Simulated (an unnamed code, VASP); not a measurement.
## BeCd2S3 in VASP and in the unnamed code

File INCAR:

```
PREC = Accurate
ENCUT = 600
EDIFF = 1E-7
ISMEAR = 0
SIGMA = 0.15
LREAL = F
LASPH = T
NELM = 120
ALGO = Normal
ISIF = 3
LWAVE = F
LCHARG = F
GGA = PE
IBRION = 2
NSW = 36
EDIFFG = -0.08
GGA_COMPAT = F
NELMIN = 4
```

File KPOINTS:

```
Automatic mesh
0
Gamma
  3 3 3
```

POSCAR

```
BeCd2S3
1.0
    5.7748099000      0.0000000000      0.0000000000
   -2.8874049500      5.0011320700      0.0000000000
    0.0000000000      0.0000000000      4.0560506400
Be Cd S
1 2 3
Direct
    0.0000000000      0.0000000000      0.8888130200
    0.6666666700      0.3333333300      0.9631379800
    0.3333333300      0.6666666700      0.9631379800
    0.5000000000      0.5000000000      0.4595159900
    0.5000000000      0.0000000000      0.4595159900
    0.0000000000      0.5000000000      0.4595159900
```

Input for the unnamed code:

```yaml
crystal:
  lattice:
    - [5.7748099, 0.0, 0.0]
    - [-2.88740495, 5.00113207, 0.0]
    - [0.0, 0.0, 4.05605064]
  atoms:
    - { symbol: Be, position: [0.0, 0.0, 0.88881302] }
    - { symbol: Cd, position: [0.66666667, 0.33333333, 0.96313798] }
    - { symbol: Cd, position: [0.33333333, 0.66666667, 0.96313798] }
    - { symbol: S, position: [0.5, 0.5, 0.45951599] }
    - { symbol: S, position: [0.5, 0.0, 0.45951599] }
    - { symbol: S, position: [0.0, 0.5, 0.45951599] }
basis:
  ecutwfc: 420
kpoints:
  mp_grid: { grid: [3, 3, 3] }
hamiltonian:
  xc: pbe
scf:
  occupations: { method: gaussian, width: 0.15 }
  lower_state_search: "off"
output:
  forces: true
  stress: true
  eigenvalues: true
relax:
  adjacent_minimum: "off"
  f_tol: 0.08
  max_steps: 16
  cell: { stress_tol: 0.8 }
```

Change from the starting cell: species swapped into the ErCo3Ge2 type (P6mm, No. 183).

Alike in both runs: task relaxation of cell and atoms; functional PBE; k mesh 3 × 3 × 3; occupations gaussian, width 0.15 eV; no spin polarisation.

|  | VASP | unnamed code |
| --- | --- | --- |
| version | VASP 6.6.1 | unnamed code |
| potentials or method | VASP PAW PBE potentials, release 64 (Be, Cd, S) | scalar-relativistic, plane waves, PAW |
| plane-wave cutoff (eV) | 600 | 420 |
| valence electrons in the cell | 44 | 60 |

The unnamed code gave:

* gap on the k mesh at the Fermi level, each at its own relaxed structure (eV): none
* relaxed volume (Å³/atom): 23.45
* relaxed length of the cell vector where the two differ most in proportion (Å): 3.773

Estimate VASP's values.

gap on the k mesh at the Fermi level, each at its own relaxed structure (eV): none; relaxed volume (Å³/atom): 25.96; relaxed length of the cell vector where the two differ most in proportion (Å): 2.690.

A gap of «none» marks a metal or a gap that the smearing closes. One of these differences is far larger than is usual between the two programs; its cause wasn't traced. VASP's potentials hold 44 valence electrons a cell and the unnamed code's 60, so a difference there can come from the potentials and not from the codes.

The k mesh is coarse, so the values compare programs but aren't converged. Noted on VASP's run: the volume moved by over 15 %.

How long it took:

|  | VASP | unnamed code |
| --- | --- | --- |
| wall time | not given | 33 s |
| run on | 1 core | 1 thread |
| processor | Intel Xeon 8259CL | Intel Xeon at 2.7 GHz |
| launch command | `mpirun -np 1 vasp_std > vasp.out` | `dft run input.yaml --threads 1 --pin off --max-ram 2560MiB --backend cpu --events-out ev --progress --plain --runs-dir out` |

Each run was timed once on a shared host, so it is rough. The unnamed code's time covers its whole relaxation, of 12 steps. The unnamed code was a development build.
